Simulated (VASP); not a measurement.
Li8H3F5:

```
CELL_PARAMETERS angstrom
7.99419 0.00000 0.00000
0.00000 7.99419 0.00000
0.00000 0.00000 7.99419
ATOMIC_POSITIONS crystal
H 0.25360 0.99736 0.99801
H 0.24838 0.00295 0.49899
H 0.24815 0.50255 0.49774
H 0.74773 0.99991 0.50241
H 0.75094 0.50285 0.50169
H 0.99910 0.74664 0.99992
H 0.99709 0.75562 0.50293
H 0.00421 0.00096 0.25301
H 0.50306 0.99726 0.24398
H 0.25457 0.25350 0.75169
H 0.24716 0.74889 0.25090
H 0.74932 0.25008 0.25086
F 0.25131 0.50070 0.00105
F 0.74979 0.00362 0.99923
F 0.74776 0.49787 0.00151
F 0.99909 0.24988 0.99773
F 0.99790 0.25123 0.50158
F 0.50567 0.25171 0.00042
F 0.49844 0.25313 0.50105
F 0.50032 0.74514 0.99944
F 0.49805 0.74938 0.49886
F 0.99874 0.00078 0.74851
F 0.99879 0.49940 0.24589
F 0.99983 0.50056 0.74934
F 0.50169 0.00425 0.75494
F 0.49910 0.49836 0.25166
F 0.50151 0.50186 0.74663
F 0.25207 0.24937 0.25015
F 0.24850 0.74912 0.75127
F 0.74910 0.25209 0.75222
F 0.75160 0.74988 0.25058
F 0.75411 0.75478 0.75143
Li 0.99813 0.99938 0.99821
Li 0.00176 0.99958 0.50096
Li 0.99943 0.50177 0.00006
Li 0.00204 0.50198 0.49756
Li 0.50170 0.99895 0.99581
Li 0.50064 0.99920 0.50157
Li 0.50468 0.50012 0.99956
Li 0.50379 0.50153 0.49602
Li 0.24835 0.24931 0.99585
Li 0.24689 0.24904 0.50353
Li 0.25071 0.74798 0.00150
Li 0.24951 0.74978 0.49956
Li 0.75262 0.24664 0.99680
Li 0.75216 0.24988 0.50172
Li 0.74518 0.75143 0.99669
Li 0.75184 0.75040 0.50149
Li 0.24949 0.99998 0.24842
Li 0.24644 0.99852 0.74599
Li 0.25174 0.50177 0.25098
Li 0.24822 0.49801 0.75106
Li 0.75163 0.00472 0.25282
Li 0.74896 0.99402 0.74686
Li 0.75157 0.49955 0.25134
Li 0.74886 0.50052 0.74860
Li 0.99714 0.24785 0.25008
Li 0.99943 0.25181 0.74882
Li 0.00194 0.75156 0.24721
Li 0.99974 0.74718 0.75412
Li 0.49588 0.24866 0.24905
Li 0.49819 0.25104 0.75396
Li 0.50296 0.74899 0.24955
Li 0.49721 0.75038 0.75022
```

| Item | Value |
| --- | --- |
| Program | VASP 6.6.1 |
| Task | relaxation of volume and atoms at fixed shape |
| Functional | PBEsol |
| Potentials or basis | VASP PAW PBE potentials, release 64 (H, F, Li_sv) |
| Cutoff | 600 eV |
| k mesh | 1 × 1 × 1, shifted |
| Occupations | fermi-dirac, width 0.05 eV |
| Spin | no spin polarisation |

At the start: pressure 0.2 GPa; volume 7.98 Å³/atom.

Question: How do energy, volume and symmetry change on relaxing?

Answer: Over 7 steps the energy falls by 2.5 meV/atom and the volume is 8.00 Å³/atom (+0.2 %); space group P1 (No. 1, to 0.1 Å) before and after.

The path:
```tsv
step	energy change (eV)	largest force (eV/Å)	pressure (GPa)	volume (Å³)
1	0.0000	0.3859	0.15	510.89
2	-0.0689	0.2380	0.08	511.44
3	-0.1245	0.1263	-0.03	512.55
4	-0.1423	0.0816	-0.04	512.51
5	-0.1558	0.0538	-0.03	512.43
6	-0.1590	0.0331	-0.01	512.19
7	-0.1599	0.0242	0.01	511.97
```

Final structure:
```
CELL_PARAMETERS angstrom
7.99986 0.00000 0.00000
0.00000 7.99986 0.00000
0.00000 0.00000 7.99986
ATOMIC_POSITIONS crystal
H 0.24945 0.99913 0.00116
H 0.24945 0.99988 0.49852
H 0.24906 0.50171 0.49935
H 0.75069 0.00041 0.49751
H 0.75135 0.50094 0.49884
H 0.00162 0.75170 0.00170
H 0.00085 0.75158 0.49859
H 0.00069 0.99894 0.25081
H 0.49931 0.00016 0.25053
H 0.24979 0.24939 0.74892
H 0.24855 0.75266 0.25077
H 0.75030 0.24791 0.25186
F 0.25022 0.50005 0.00013
F 0.74988 0.99971 0.99937
F 0.75066 0.49996 0.00018
F 0.00014 0.25010 0.00013
F 0.00069 0.25073 0.50022
F 0.49996 0.24964 0.99985
F 0.49939 0.25066 0.49975
F 0.50019 0.74994 0.99987
F 0.50036 0.75007 0.50007
F 0.99972 0.00003 0.74975
F 0.00014 0.49976 0.24962
F 0.00017 0.50078 0.75040
F 0.49989 0.99961 0.74938
F 0.50017 0.50022 0.25008
F 0.49981 0.50026 0.74943
F 0.25015 0.25085 0.24998
F 0.25005 0.75010 0.74995
F 0.74982 0.24989 0.74934
F 0.74975 0.74986 0.24953
F 0.74999 0.75023 0.74990
Li 0.00001 0.00107 0.99914
Li 0.00069 0.00198 0.50030
Li 0.00017 0.49854 0.00016
Li 0.00018 0.49929 0.49950
Li 0.50085 0.00032 0.99893
Li 0.49919 0.00098 0.50060
Li 0.50038 0.49928 0.00019
Li 0.49979 0.50013 0.49967
Li 0.25013 0.25020 0.00116
Li 0.24995 0.25000 0.49858
Li 0.25145 0.74957 0.00019
Li 0.25069 0.75123 0.49924
Li 0.75023 0.24931 0.99981
Li 0.74976 0.24994 0.50019
Li 0.74936 0.75059 0.00061
Li 0.74907 0.75156 0.49933
Li 0.24938 0.99941 0.24930
Li 0.24933 0.99871 0.75032
Li 0.24911 0.49981 0.24856
Li 0.24951 0.50182 0.75077
Li 0.75117 0.99859 0.24932
Li 0.75065 0.99959 0.75074
Li 0.75091 0.50136 0.24901
Li 0.75084 0.50147 0.75066
Li 0.00111 0.25045 0.25125
Li 0.99976 0.25050 0.74898
Li 0.99934 0.74998 0.25087
Li 0.99996 0.75027 0.74907
Li 0.49952 0.25032 0.25088
Li 0.50016 0.25014 0.74891
Li 0.50073 0.74978 0.25108
Li 0.49992 0.75017 0.74883
```

Caveat: the cutoff is under 1.25 times the usual one of these potentials, so pressure, stress and relaxed cells hold a basis-set (Pulay) error; the PAW data sets were made with another functional, which shifts forces and pressure a little.

Cost: the PBEsol cell relaxation behind this (64 atoms in its input) took 74 min of wall time on one MPI rank of Intel Xeon 8481C. Launch command: `mpirun -np 1 vasp_std > vasp.out`. The host was shared, so the time is rough.
